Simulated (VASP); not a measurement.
A run of VASP 6.6.1:

INCAR

```
PREC = Accurate ; ENCUT = 600
EDIFF = 1E-6 ; ISMEAR = 0
SIGMA = 0.1 ; LREAL = False
LASPH = True ; NELM = 80
ALGO = Fast ; ISIF = 3
LWAVE = False ; LCHARG = False
GGA = PE ; IBRION = 2
NSW = 100 ; EDIFFG = -0.01
```

KPOINTS

```
Automatic mesh
0
Gamma
  12 12 12
```

POSCAR

```
Re3Te
1.0
    4.0346088158      0.0000000000      0.0000000000
    0.0000000000      4.0346088158      0.0000000000
    0.0000000000      0.0000000000      4.0346088158
Re Te
3 1
Direct
    0.5000000000      0.5000000000      0.0000000000
    0.5000000000      0.0000000000      0.5000000000
    0.0000000000      0.5000000000      0.5000000000
    0.0000000000      0.0000000000      0.0000000000
```

Potentials or basis: VASP PAW PBE potentials, release 64 (Re, Te).

Launch:

```console
$ cat potpaw_PBE.64/Re/POTCAR potpaw_PBE.64/Te/POTCAR > POTCAR
$ mpirun -np 1 vasp_std > vasp.out
```

Hardware: 1 thread of Intel(R) Xeon(R) 6975P-C (Granite Rapids), with other jobs on the host.

Q: How long does it take, and how much memory?

A: Wall time 3.4 min on 1 thread of Intel(R) Xeon(R) 6975P-C (Granite Rapids), with other jobs on the host, peak memory 0.28 GiB. Counts: scf iterations 77, k points 84, ion steps 3.
